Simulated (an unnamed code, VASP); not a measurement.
**K2S: VASP beside the unnamed code**

```
CELL_PARAMETERS angstrom
0.00000 3.75604 3.75604
3.75604 0.00000 3.75604
3.75604 3.75604 0.00000
ATOMIC_POSITIONS crystal
S 0.00000 0.00000 0.00000
K 0.25000 0.25000 0.25000
K 0.75000 0.75000 0.75000
```

Change from the starting cell: volume scaled by 1.02, PAW files.

Alike in both runs: task electric field gradients; functional PBE; k mesh 10 × 10 × 10; occupations fermi-dirac, width 0.03 eV; no spin polarisation.

|  | VASP | unnamed code |
| --- | --- | --- |
| version | VASP 6.6.1 | unnamed code |
| potentials or method | VASP PAW PBE potentials, release 64 (S, K_sv) | PAW with the unnamed code's default frozen-core files, scalar-relativistic |
| plane-wave cutoff (eV) | 400 | 420 |
| valence electrons in the cell | 24 | 24 |

|  | VASP | unnamed code | unnamed code less VASP |
| --- | --- | --- | --- |
| gap on the k mesh at the Fermi level (eV) | 2.27 | 2.27 | +0.002 |
| pressure (GPa) | -0.3 | -0.3 | -0.04 |

Cost of the runs:

- unnamed code: 24 s of wall time on 1 thread of an Intel Xeon at 2.5 GHz (Skylake/Cascade Lake), started by `dft run input.yaml --threads 1 --pin off --max-ram 4096MiB --backend cpu --events-out ev --progress --plain --runs-dir out`.

Each run was timed once on a host shared with other jobs, which can slow it. A run may also have computed things that aren't shown. The unnamed code was a development build.
